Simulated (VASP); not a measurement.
# BeH2O2 (P2_12_12_1) in VASP: a series of runs, part 2 of 4

VASP 6.6.1. Earlier steps stand in the parts before.

## Step 3: Electric field gradients, r2SCAN (7.31 Å³/atom)

This run uses another cell than the first one, of 7.31 Å³/atom.

POSCAR

```
BeH2O2
1.0
    4.5184373449      0.0000000000      0.0000000000
    0.0000000000      4.6100299848      0.0000000000
    0.0000000000      0.0000000000      7.0148600248
Be H O
4 8 8
Direct
    0.0364798067      0.7002019792      0.6260597783
    0.4635201933      0.2997980208      0.1260597783
    0.5364798067      0.7997980208      0.3739402217
    0.9635201933      0.2002019792      0.8739402217
    0.2726927173      0.0931750884      0.5686851651
    0.2273072827      0.9068249116      0.0686851651
    0.7726927173      0.4068249116      0.4313148349
    0.7273072827      0.5931750884      0.9313148349
    0.3531494969      0.4245371716      0.7819456212
    0.1468505031      0.5754628284      0.2819456212
    0.8531494969      0.0754628284      0.2180543788
    0.6468505031      0.9245371716      0.7180543788
    0.1824436033      0.1102862825      0.0495002097
    0.3175563967      0.8897137175      0.5495002097
    0.6824436033      0.3897137175      0.9504997903
    0.8175563967      0.6102862825      0.4504997903
    0.1557047981      0.4080398226      0.7286911842
    0.3442952019      0.5919601774      0.2286911842
    0.6557047981      0.0919601774      0.2713088158
    0.8442952019      0.9080398226      0.7713088158
```

INCAR.step1

```
PREC = Accurate
ENCUT = 520
ISMEAR = -1
SIGMA = 0.02
LREAL = Auto
LASPH = T
NELM = 100
NBANDS = 48
GGA = PE
ALGO = Normal
EDIFF = 1E-4
LWAVE = T
LCHARG = F
```

INCAR.step2

```
PREC = Accurate
ENCUT = 520
EDIFF = 1E-8
ISMEAR = -1
SIGMA = 0.02
LREAL = Auto
LASPH = T
NELM = 100
ALGO = Normal
ISIF = 2
LWAVE = F
LCHARG = F
METAGGA = R2SCAN
LMIXTAU = T
LEFG = T
NBANDS = 48
ISTART = 1
```

KPOINTS

```
Automatic mesh
0
Gamma
  5 5 3
```

Potentials or basis: VASP PAW PBE potentials, release 64 (Be, H, O).

Started as:

```bash
$ cat potpaw_PBE.64/Be/POTCAR potpaw_PBE.64/H/POTCAR potpaw_PBE.64/O/POTCAR > POTCAR
$ cp INCAR.step1 INCAR
$ mpirun -np 1 vasp_std > vasp.out
$ cp INCAR.step2 INCAR
$ mpirun -np 1 vasp_std > vasp.out
```

OUTCAR:

```text
PREC = Accurate
   ENCUT = 520
   EDIFF = 1E-8
   ISMEAR = -1
   LREAL = Auto
   LASPH = T
   NELM = 100
   ISIF = 2
   METAGGA = R2SCAN
   ISTART = 1

 ion  position               nearest neighbor table
   1  0.036  0.700  0.626-  17 1.62  14 1.63  16 1.63  20 1.65
   2  0.464  0.300  0.126-  18 1.62  13 1.63  15 1.63  19 1.65
   3  0.536  0.800  0.374-  19 1.62  16 1.63  14 1.63  18 1.65
   4  0.964  0.200  0.874-  20 1.62  15 1.63  13 1.63  17 1.65
   5  0.273  0.093  0.569-  14 0.97
   6  0.227  0.907  0.069-  13 0.97
   7  0.773  0.407  0.431-  16 0.97
   8  0.727  0.593  0.931-  15 0.97
   9  0.353  0.425  0.782-  17 0.97
  10  0.147  0.575  0.282-  18 0.97
  11  0.853  0.075  0.218-  19 0.97
  12  0.647  0.925  0.718-  20 0.97
  13  0.182  0.110  0.050-   6 0.97   2 1.63   4 1.63
  14  0.318  0.890  0.550-   5 0.97   1 1.63   3 1.63
  15  0.682  0.390  0.950-   8 0.97   4 1.63   2 1.63
  16  0.818  0.610  0.450-   7 0.97   3 1.63   1 1.63
  17  0.156  0.408  0.729-   9 0.97   1 1.62   4 1.65
  18  0.344  0.592  0.229-  10 0.97   2 1.62   3 1.65
  19  0.656  0.092  0.271-  11 0.97   3 1.62   2 1.65
  20  0.844  0.908  0.771-  12 0.97   4 1.62   1 1.65

  LATTYP: Found a simple orthorhombic cell.
 ALAT       =     4.5184373449
 B/A-ratio  =     1.0202708664
 C/A-ratio  =     1.5524969120

  Lattice vectors:

 A1 = (   4.5184373449,   0.0000000000,   0.0000000000)
 A2 = (   0.0000000000,   4.6100299848,   0.0000000000)
 A3 = (   0.0000000000,   0.0000000000,   7.0148600248)

Analysis of symmetry for initial positions (statically):
=====================================================================
 Subroutine PRICEL returns:
 Original cell was already a primitive cell.

 Routine SETGRP: Setting up the symmetry group for a
 simple orthorhombic supercell.

 Subroutine GETGRP returns: Found  4 space group operations
 (whereof  1 operations were pure point group operations)
 out of a pool of  8 trial point group operations.

The static configuration has the point symmetry C_1 .
 The point group associated with its full space group is D_2 .

Analysis of symmetry for dynamics (positions and initial velocities):
=====================================================================
 Subroutine PRICEL returns:
 Original cell was already a primitive cell.

 Routine SETGRP: Setting up the symmetry group for a
 simple orthorhombic supercell.

 Subroutine GETGRP returns: Found  4 space group operations
 (whereof  1 operations were pure point group operations)
 out of a pool of  8 trial point group operations.

The dynamic configuration has the point symmetry C_1 .
 The point group associated with its full space group is D_2 .

 Subroutine INISYM returns: Found  4 space group operations
 (whereof  1 operations are pure point group operations),
 and found     1 'primitive' translations

----------------------------------------------------------------------------------------

[... 150 lines left out ...]
   LEPSILON=     F    determine dielectric tensor
   LRPA    =     F    only Hartree local field effects (RPA)
 non-spin polarized calculation
  energy-cutoff  :      520.00
  volume of cell :      146.12
 maximum number of plane-waves:      3947
 NGX is ok and might be reduce to    36
   NGX = 17   NGY = 17   NGZ = 27

 number of electron      63.9999991 magnetization

 Free energy of the ion-electron system (eV)
  ---------------------------------------------------
  ext. energy  EPLUGINS =         0.00000000
  ---------------------------------------------------
  free energy    TOTEN  =      -129.39044170 eV

  energy without entropy =     -129.39044170  energy(sigma->0) =     -129.39044170

 E-fermi :  -0.3211     XC(G=0):  -9.8073

 val. band max:       -0.7567811989   @ k =   0.0000   0.0000   0.0000
 cond. band min:       5.3927510468   @ k =   0.0000   0.0000   0.0000
 fundamental gap:      6.1495322456
 Fermi energy:        -0.3211493782

 k-point     1 :       0.0000    0.0000    0.0000
  band No.  band energies     occupation
      1     -20.5002      2.00000
      2     -19.7807      2.00000
      3     -19.6020      2.00000
      4     -19.2059      2.00000
      5     -19.1831      2.00000
      6     -19.1492      2.00000
[... 835 lines left out ...]
     43      12.6274      0.00000
     44      12.8518      0.00000
 [bands above 44 left out]

------------------------ aborting loop because EDIFF is reached ----------------------------------------

  FORCE on cell =-STRESS in cart. coord.  units (eV):
  Direction    XX          YY          ZZ          XY          YZ          ZX
  --------------------------------------------------------------------------------------
  -------------------------------------------------------------------------------------
  Total        0.9451873      1.6101274     -0.2897179      0.0000000      0.0000000      0.0000000
  in kB       10.3637626     17.6546782     -3.1766907      0.0000000      0.0000000      0.0000000
  external PRESSURE =       8.2805834 kB  Pullay stress =       0.0000000 kB

 VOLUME and BASIS-vectors are now :
 -----------------------------------------------------------------------------
  energy-cutoff  :      520.00
  volume of cell :      146.12
      direct lattice vectors                 reciprocal lattice vectors
     4.518437345  0.000000000  0.000000000     0.221315451  0.000000000  0.000000000
     0.000000000  4.610029985  0.000000000     0.000000000  0.216918329  0.000000000
     0.000000000  0.000000000  7.014860025     0.000000000  0.000000000  0.142554519

 POSITION                                       TOTAL-FORCE (eV/Angst)
 -----------------------------------------------------------------------------------
      0.16483      3.22795      4.39172         0.014846     -0.020662      0.001477
      2.09439      1.38208      0.88429        -0.014846      0.020662      0.001477
      2.42405      3.68709      2.62314         0.014846      0.020662     -0.001477
      4.35361      0.92294      6.13057        -0.014846     -0.020662     -0.001477
      1.23214      0.42954      3.98925        -0.063877      0.303348      0.060222
      1.02707      4.18049      0.48182         0.063877     -0.303348      0.060222
[... 12 lines left out ...]
      2.96276      0.42394      1.90319        -0.158790      0.040104      0.125257
      3.81489      4.18609      5.41062         0.158790     -0.040104      0.125257
 -----------------------------------------------------------------------------------
    total drift:                               -0.000000      0.000000     -0.000000

  FREE ENERGIE OF THE ION-ELECTRON SYSTEM (eV)
  ---------------------------------------------------
  free  energy   TOTEN  =      -129.3904417016 eV

  energy  without entropy=     -129.3904417016  energy(sigma->0) =     -129.39044170

 Electric field gradients (V/A^2)
---------------------------------------------------------------------
 ion       V_xx      V_yy      V_zz      V_xy      V_xz      V_yz
---------------------------------------------------------------------
   1      -0.167    -0.637     0.803     0.068    -0.363     0.344
   2      -0.167    -0.637     0.803     0.068     0.363    -0.344
   3      -0.167    -0.637     0.803    -0.068     0.363     0.344
   4      -0.167    -0.637     0.803    -0.068    -0.363    -0.344
   5     -16.840    36.145   -19.305   -11.038    -2.218     6.678
   6     -16.840    36.145   -19.305   -11.038     2.218    -6.678
[... 12 lines left out ...]
  19      85.421   -46.343   -39.079   -16.192   -53.230   -16.816
  20      85.421   -46.343   -39.079   -16.192    53.230    16.816
---------------------------------------------------------------------

 Electric field gradients after diagonalization (V/A^2)
 (convention: |V_zz| > |V_xx| > |V_yy|)
----------------------------------------------------------------------
 ion       V_xx      V_yy      V_zz     asymmetry (V_yy - V_xx)/ V_zz
----------------------------------------------------------------------
   1      -0.756    -0.226     0.982       0.539
   2      -0.756    -0.226     0.982       0.539
   3      -0.756    -0.226     0.982       0.539
   4      -0.756    -0.226     0.982       0.539
   5     -20.611   -18.575    39.187       0.052
   6     -20.611   -18.575    39.187       0.052
[... 12 lines left out ...]
  19     -74.978   -30.686   105.664       0.419
  20     -74.978   -30.686   105.664       0.419
----------------------------------------------------------------------

           NMR quadrupolar parameters

 Cq : quadrupolar parameter    Cq=e*Q*V_zz/h
 eta: asymmetry parameters     (V_yy - V_xx)/ V_zz
 Q  : nuclear electric quadrupole moment in mb (millibarn)
----------------------------------------------------------------------
 ion       Cq(MHz)       eta       Q (mb)
----------------------------------------------------------------------
   1       0.002       0.539       1.000
   2       0.002       0.539       1.000
   3       0.002       0.539       1.000
   4       0.002       0.539       1.000
   5       0.095       0.052       1.000
   6       0.095       0.052       1.000
[... 12 lines left out ...]
  19       0.255       0.419       1.000
  20       0.255       0.419       1.000
----------------------------------------------------------------------
```

It took 5.6 min on 1 thread of AMD EPYC 9R45 (Zen 5), shared host; peak memory 0.28 GiB.

Results:

```yaml
Free_energy: -129.3904 eV
Pressure: 0.8 GPa
Largest_force: 0.316 eV/Å
Band_gap_on_the_k_mesh: 6.15 eV
Largest_electric_field_gradient_by_atom: Be +1.0; H +39.2, +38.7 (each value once); O +106.4, +105.7 (each value once) V/Å²
```

Forces in eV/Å, atoms in the order of the input:
```
Be   0.015 -0.021  0.001
Be  -0.015  0.021  0.001
Be   0.015  0.021 -0.001
Be  -0.015 -0.021 -0.001
H   -0.064  0.303  0.060
H    0.064 -0.303  0.060
H   -0.064 -0.303 -0.060
H    0.064  0.303 -0.060
H    0.293  0.014  0.117
H   -0.293 -0.014  0.117
H    0.293 -0.014 -0.117
H   -0.293  0.014 -0.117
O   -0.079  0.174  0.006
O    0.079 -0.174  0.006
O   -0.079 -0.174 -0.006
O    0.079  0.174 -0.006
O   -0.159 -0.040 -0.125
O    0.159  0.040 -0.125
O   -0.159  0.040  0.125
O    0.159 -0.040  0.125
```

Stress tensor (GPa, compression positive):
```
 1.04  0.00  0.00
 0.00  1.77  0.00
 0.00  0.00 -0.32
```

Levels at points of the mesh, in eV from the valence-band top:
```tsv
k point	band 30	band 31	band 32	band 33	band 34	band 35
(0.00, 0.00, 0.00)	-0.16	-0.03	0.00	6.15	9.22	9.51
```

Electric field gradients, principal values (V/Å²):
```tsv
atom	least	middle	greatest (by size)
1 Be	-0.226	-0.756	0.982
2 Be	-0.226	-0.756	0.982
3 Be	-0.226	-0.756	0.982
4 Be	-0.226	-0.756	0.982
5 H	-18.575	-20.611	39.187
6 H	-18.575	-20.611	39.187
7 H	-18.575	-20.611	39.187
8 H	-18.575	-20.611	39.187
9 H	-18.448	-20.247	38.695
10 H	-18.448	-20.247	38.695
11 H	-18.448	-20.247	38.695
12 H	-18.448	-20.247	38.695
13 O	-30.016	-76.395	106.411
14 O	-30.016	-76.395	106.411
15 O	-30.016	-76.395	106.411
16 O	-30.016	-76.395	106.411
17 O	-30.686	-74.978	105.664
18 O	-30.686	-74.978	105.664
19 O	-30.686	-74.978	105.664
20 O	-30.686	-74.978	105.664
```

Caveat: without QUAD_EFG the Cq values of the log hold for a quadrupole moment of 1 mb, not for the nuclei; the PAW data sets were made with another functional, which shifts forces and pressure a little. A k mesh can miss the band edges.

(Continued in part 3 of 4.)
